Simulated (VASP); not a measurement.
# Zr (P6_3/mmc) in VASP: relaxation of cell and atoms with PBE

Aim: the relaxation of cell and atoms of Zr with PBE.

Program: VASP 6.6.1. These are calculated values, not measurements. Logs are shortened: lines on timing, memory, paths and dates and some standing lists are left out, and cuts for length are marked.

**1. The cell of the first run**

The structure is hexagonal, space group P6_3/mmc (No. 194). The conventional cell has a = 3.179 Å, b = 3.179 Å, c = 5.083 Å, α = 90.00°, β = 90.00°, γ = 120.00°. Within 4.1 Å of Zr (site symmetry -6m2) lie 12 Zr at 3.14 to 3.18 Å.

**2. Relaxation of cell and atoms, PBE, target pressure 5.34 GPa, at which the enthalpy is minimised**

Input file INCAR:

```
SYSTEM = Zr
PREC     = Accurate       ! precision mode
ENCUT    = 600            ! plane-wave cutoff, eV
EDIFF    = 1E-6           ! SCF threshold, eV
ISMEAR   = -1             ! smearing method
SIGMA    = 0.1            ! smearing width, eV
LREAL    = .False.        ! projectors in reciprocal space
LASPH    = .True.         ! aspherical terms in the spheres
NELM     = 80             ! most SCF steps
ALGO     = Fast           ! electronic algorithm
ISIF     = 3              ! what is computed and relaxed
LWAVE    = .False.        ! write WAVECAR
LCHARG   = .False.        ! write CHGCAR
GGA      = PE             ! functional
IBRION   = 2              ! ionic algorithm
NSW      = 80             ! ionic steps
EDIFFG   = -0.002         ! ionic threshold
PSTRESS  = 53.4
```

Input file KPOINTS:

```
Automatic mesh
0
Gamma
  15 15 8
  0 0 0
```

Input file POSCAR:

```
Zr
1.0
    3.1789772755      0.0000000000      0.0000000000
   -1.5894886377      2.7530750786      0.0000000000
    0.0000000000      0.0000000000      5.0833142438
Zr
2
Direct
    0.3333333333      0.6666666667      0.2500000000
    0.6666666667      0.3333333333      0.7500000000
```

Potentials or basis: VASP PAW PBE potentials, release 64 (Zr_sv).

Run with:

```sh
> cat potpaw_PBE.64/Zr_sv/POTCAR > POTCAR
> mpirun -np 1 vasp_std > vasp.out
```

OUTCAR:

```text
SYSTEM = Zr
   PREC = Accurate
   ENCUT = 600
   EDIFF = 1E-6
   ISMEAR = -1
   LREAL = .False.
   LASPH = .True.
   NELM = 80
   ISIF = 3
   GGA = PE
   IBRION = 2
   NSW = 80
   EDIFFG = -0.002
   PSTRESS = 53.4

 ion  position               nearest neighbor table
   1  0.333  0.667  0.250-   2 3.14   2 3.14   2 3.14   2 3.14   2 3.14   2 3.14
   2  0.667  0.333  0.750-   1 3.14   1 3.14   1 3.14   1 3.14   1 3.14   1 3.14

  LATTYP: Found a hexagonal cell.
 ALAT       =     3.1789772755
 C/A-ratio  =     1.5990407616

  Lattice vectors:

 A1 = (   3.1789772755,   0.0000000000,   0.0000000000)
 A2 = (  -1.5894886377,   2.7530750786,   0.0000000000)
 A3 = (   0.0000000000,   0.0000000000,   5.0833142438)

Analysis of symmetry for initial positions (statically):
=====================================================================
 Subroutine PRICEL returns:
 Original cell was already a primitive cell.

 Routine SETGRP: Setting up the symmetry group for a
 hexagonal supercell.

 Subroutine GETGRP returns: Found 24 space group operations
 (whereof 12 operations were pure point group operations)
 out of a pool of 24 trial point group operations.

The static configuration has the point symmetry D_3d.
 The point group associated with its full space group is D_6h.

Analysis of symmetry for dynamics (positions and initial velocities):
=====================================================================
 Subroutine PRICEL returns:
 Original cell was already a primitive cell.

 Routine SETGRP: Setting up the symmetry group for a
 hexagonal supercell.

 Subroutine GETGRP returns: Found 24 space group operations
 (whereof 12 operations were pure point group operations)
 out of a pool of 24 trial point group operations.

The dynamic configuration has the point symmetry D_3d.
 The point group associated with its full space group is D_6h.

 Subroutine INISYM returns: Found 24 space group operations
 (whereof 12 operations are pure point group operations),
 and found     1 'primitive' translations

----------------------------------------------------------------------------------------

                                     Primitive cell

  volume of cell :      44.4890

  direct lattice vectors                    reciprocal lattice vectors
     3.178977275  0.000000000  0.000000000     0.314566577  0.181615098  0.000000000
    -1.589488638  2.753075079  0.000000000     0.000000000  0.363230196  0.000000000
     0.000000000  0.000000000  5.083314244     0.000000000  0.000000000  0.196722050

  length of vectors
     3.178977275  3.178977275  5.083314244     0.363230196  0.363230196  0.196722050

  position of ions in fractional coordinates (direct lattice)
     0.333333333  0.666666667  0.250000000
     0.666666667  0.333333333  0.750000000

  ion indices of the primitive-cell ions
   primitive index   ion index
                 1           1
                 2           2

----------------------------------------------------------------------------------------

 KPOINTS: Automatic mesh

Automatic generation of k-mesh.
 Grid dimensions read from file:
 generate k-points for:   15   15    8

 Generating k-lattice:

  Cartesian coordinates                     Fractional coordinates (reciprocal lattice)
     0.020971105  0.012107673  0.000000000     0.066666667 -0.000000000  0.000000000
     0.000000000  0.024215346  0.000000000     0.000000000  0.066666667  0.000000000
     0.000000000  0.000000000  0.024590256     0.000000000  0.000000000  0.125000000

  Length of vectors
     0.024215346  0.024215346  0.024590256

  Shift w.r.t. Gamma in fractional coordinates (k-lattice)
     0.000000000  0.000000000  0.000000000

 Subroutine IBZKPT returns following result:
 ===========================================

 Found    135 irreducible k-points:

 Following reciprocal coordinates:
            Coordinates               Weight
  0.000000  0.000000  0.000000      1.000000
  0.066667  0.000000  0.000000      6.000000
  0.133333 -0.000000  0.000000      6.000000
  0.200000  0.000000  0.000000      6.000000
  0.266667 -0.000000  0.000000      6.000000
  0.333333  0.000000  0.000000      6.000000
[... 16 lines left out ...]
  0.333333  0.200000  0.000000     12.000000
  0.400000  0.200000  0.000000      6.000000
 [... further k-points ...]
   k-points           NKPTS =    135   k-points in BZ     NKDIM =    135   number of bands    NBANDS=     16
   number of dos      NEDOS =    301   number of ions     NIONS =      2
   total plane-waves  NPLWV =  32928
   dimension x,y,z NGX =    28 NGY =   28 NGZ =   42
   dimension x,y,z NGXF=    56 NGYF=   56 NGZF=   84
   ions per type =               2
   NGX,Y,Z   is equivalent  to a cutoff of  14.64, 14.64, 13.74 a.u.
   NGXF,Y,Z  is equivalent  to a cutoff of  29.29, 29.29, 27.47 a.u.
 SYSTEM =  Zr
   PREC   = accura    normal or accurate (medium, high low for compatibility)
   ISTART =      0    job   : 0-new  1-cont  2-samecut
   ICHARG =      2    charge: 1-file 2-atom 10-const
   ISPIN  =      1    spin polarized calculation?
   LNONCOLLINEAR =      F non collinear calculations
   LSORBIT =      F    spin-orbit coupling
   LASPH  =      T    aspherical Exc in radial PAW
   ENCUT  =  600.0 eV  44.10 Ry    6.64 a.u.   6.35  6.35 10.15*2*pi/ulx,y,z
   NELM   =     80;   NELMIN=  2; NELMDL= -5     # of ELM steps
   EDIFF  = 0.1E-05   stopping-criterion for ELM
   LREAL  =      F    real-space projection
   EDIFFG = -.2E-02   stopping-criterion for IOM
   NSW    =     80    number of steps for IOM
   IBRION =      2    ionic relax: 0-MD 1-quasi-New 2-CG
   NFREE  =      1    steps in history (QN), initial steepest desc. (CG)
   ISIF   =      3    stress and relaxation
   ISYM   =      2    0-nonsym 1-usesym 2-fastsym
   POTIM  = 0.5000    time-step for ionic-motion
   TEBEG  =    0.0;   TEEND  =   0.0 temperature during run
   PSTRESS=   53.4 pullay stress
   NELECT =      24.0000    total number of electrons
   NUPDOWN=      -1.0000    fix difference up-down
   EMIN   =  10.00;   EMAX   =-10.00  energy-range for DOS
   EFERMI =   0.00;   METHOD = LEGACY
   ISMEAR =    -1;   SIGMA  =   0.10  broadening in eV -4-tet -1-fermi 0-gaus
   EFERMI_NEDOS =   21; number of points for ismear=-14 and -15
   IALGO  =     68    algorithm
   IMIX   =      4    mixing-type and parameters
     AMIX     =   0.40;   BMIX     =  1.00
     AMIX_MAG =   1.60;   BMIX_MAG =  1.00
  volume/ion in A,a.u.               =      22.24       150.11
  Fermi-wavevector in a.u.,A,eV,Ry     =   1.332686  2.518411 24.164646  1.776051
  Thomas-Fermi vector in A             =   2.461602
   LORBIT       =      0    0 simple, 1 ext, 2 COOP (PROOUT), +10 PAW based schemes
   GGA     = PE    functional components
   LHFCALC =     F    Hartree Fock is set to
   AEXX    =    0.0000 exact exchange contribution
   IVDW    =     0    specifies the selected vdW correction
   LEPSILON=     F    determine dielectric tensor
   LRPA    =     F    only Hartree local field effects (RPA)
 conjugate gradient relaxation of ions
 non-spin polarized calculation
 RMM-DIIS sequential band-by-band and
  energy-cutoff  :      600.00
  volume of cell :       44.49
 maximum number of plane-waves:      1508
 NGX is ok and might be reduce to    28

--------------------------------------- Ionic step        1  -------------------------------------------

 number of electron      24.0000000 magnetization

 Free energy of the ion-electron system (eV)
  ---------------------------------------------------
  ext. energy  EPLUGINS =         0.00000000
  ---------------------------------------------------
  free energy    TOTEN  =       -17.03809762 eV

  energy without entropy =      -16.97109993  energy(sigma->0) =      -17.00459877

------------------------ aborting loop because EDIFF is reached ----------------------------------------

  FORCE on cell =-STRESS in cart. coord.  units (eV):
  Direction    XX          YY          ZZ          XY          YZ          ZX
  --------------------------------------------------------------------------------------
  -------------------------------------------------------------------------------------
  Total        1.3704856      1.3704856      1.5741998      0.0000000      0.0000000      0.0000000
  in kB       49.3551649     49.3551649     56.6915069      0.0000000      0.0000000      0.0000000
  external PRESSURE =      -1.5993878 kB  Pullay stress =      53.4000000 kB
[... 97 lines left out ...]
  energy  without entropy=      -16.9659266402  energy(sigma->0) =      -16.99955886

  enthalpy is  TOTEN    =       -15.5557756964 eV   P V=        1.4774153760

[... ionic steps 4 to 11 ...]

--------------------------------------- Ionic step       12  -------------------------------------------

 number of electron      24.0000000 magnetization

------------------------ aborting loop because EDIFF is reached ----------------------------------------
[... 71 lines left out ...]
--------------------------------------- Ionic step       14  -------------------------------------------

 number of electron      24.0000000 magnetization

 Free energy of the ion-electron system (eV)
  ---------------------------------------------------
  ext. energy  EPLUGINS =         0.00000000
  ---------------------------------------------------
  free energy    TOTEN  =       -17.03562051 eV

  energy without entropy =      -16.96810697  energy(sigma->0) =      -17.00186374

 E-fermi :   9.5060     XC(G=0): -11.2997

 val. band max:        9.5049959942   @ k =   0.2667   0.2000   0.3750
 cond. band min:       9.5114832591   @ k =   0.2000   0.2000   0.5000
 fundamental gap:      0.0064872650
 Fermi energy:         9.5059859880

 k-point     1 :       0.0000    0.0000    0.0000
  band No.  band energies     occupation
      1     -39.2071      2.00000
      2     -39.0271      2.00000
      3     -17.8037      2.00000
      4     -16.7999      2.00000
      5     -16.7999      2.00000
      6     -16.6591      2.00000
[... 433 lines left out ...]
      3     -17.5499      2.00000
      4     -17.3632      2.00000
      5     -17.2249      2.00000
      6     -17.2035      2.00000
[... 8 lines left out ...]
     15      11.1953      0.00000
     16      13.9277      0.00000

 [... further k-points ...]

------------------------ aborting loop because EDIFF is reached ----------------------------------------

  FORCE on cell =-STRESS in cart. coord.  units (eV):
  Direction    XX          YY          ZZ          XY          YZ          ZX
  --------------------------------------------------------------------------------------
  -------------------------------------------------------------------------------------
  Total        1.4791091      1.4791091      1.4818241      0.0000000      0.0000000      0.0000000
  in kB       53.3767164     53.3767164     53.4746924      0.0000000      0.0000000      0.0000000
  external PRESSURE =       0.0093751 kB  Pullay stress =      53.4000000 kB
[... 21 lines left out ...]
  energy  without entropy=      -16.9681069654  energy(sigma->0) =      -17.00186374

  enthalpy is  TOTEN    =       -15.5558662333 eV   P V=        1.4797542725

 reached required accuracy - stopping structural energy minimisation
```

Run time: 15 min. Hardware: 1 thread of Intel Xeon Platinum 8259CL at 2.50GHz (Skylake/Cascade Lake), shared host; peak memory 0.26 GiB.

What came out:

```
Free energy                                                : -17.0356 eV
Relaxed volume                                             : 22.20 Å³/atom
Relaxed cell                                               : a = 3.169 Å, b = 3.169 Å, c = 5.106 Å, α = 90.00°, β = 90.00°, γ = 120.00°
Space group after relaxing (to 0.1 Å)                      : P6_3/mmc (No. 194)
Energy change on relaxing (the run minimises the enthalpy) : +1.2 meV/atom
Ionic steps                                                : 14
Pressure after relaxing                                    : 5.3 GPa
Band gap on the k mesh                                     : zero (bands 12 and 13 overlap by 1.33 eV)
```

Step by step:
```csv
step,energy change (eV),largest force (eV/Å),pressure (GPa),volume (Å³)
1,0.0000,0.0000,5.18,44.49
2,0.0043,0.0000,5.48,44.35
3,0.0049,0.0000,5.54,44.33
4,0.0004,0.0000,5.21,44.46
5,0.0020,0.0000,5.31,44.41
6,0.0021,0.0000,5.29,44.41
7,0.0035,0.0000,5.42,44.37
8,0.0023,0.0000,5.33,44.40
9,0.0023,0.0000,5.35,44.40
10,0.0022,0.0000,5.36,44.41
11,0.0021,0.0000,5.31,44.41
12,0.0021,0.0000,5.32,44.41
13,0.0022,0.0000,5.31,44.41
14,0.0025,0.0000,5.34,44.40
```

Final structure:
```cif
data_structure
_symmetry_space_group_name_H-M 'P 1'
_symmetry_Int_Tables_number 1
_cell_length_a 3.1687
_cell_length_b 3.1687
_cell_length_c 5.1059
_cell_angle_alpha 90.000
_cell_angle_beta 90.000
_cell_angle_gamma 120.000
_cell_volume 44.40
loop_
_atom_site_label
_atom_site_type_symbol
_atom_site_fract_x
_atom_site_fract_y
_atom_site_fract_z
_atom_site_occupancy
Zr1 Zr 0.33333 0.66667 0.25000 1
Zr2 Zr 0.66667 0.33333 0.75000 1
```

Levels at points of the mesh, in eV from the Fermi level:
```
           k point  band 8  band 9  band 10  band 11  band 12  band 13  band 14  band 15  band 16
(0.00, 0.00, 0.00)  -26.15   -5.71    -3.14     0.92     0.92     0.96     1.30     1.63     1.63
(0.00, 0.00, 0.50)  -26.23   -3.97    -3.97     0.02     0.02     0.84     0.84     0.84     0.84
```

Caveat: the cell is relaxed towards a set pressure, so the run minimises the enthalpy, not the energy.
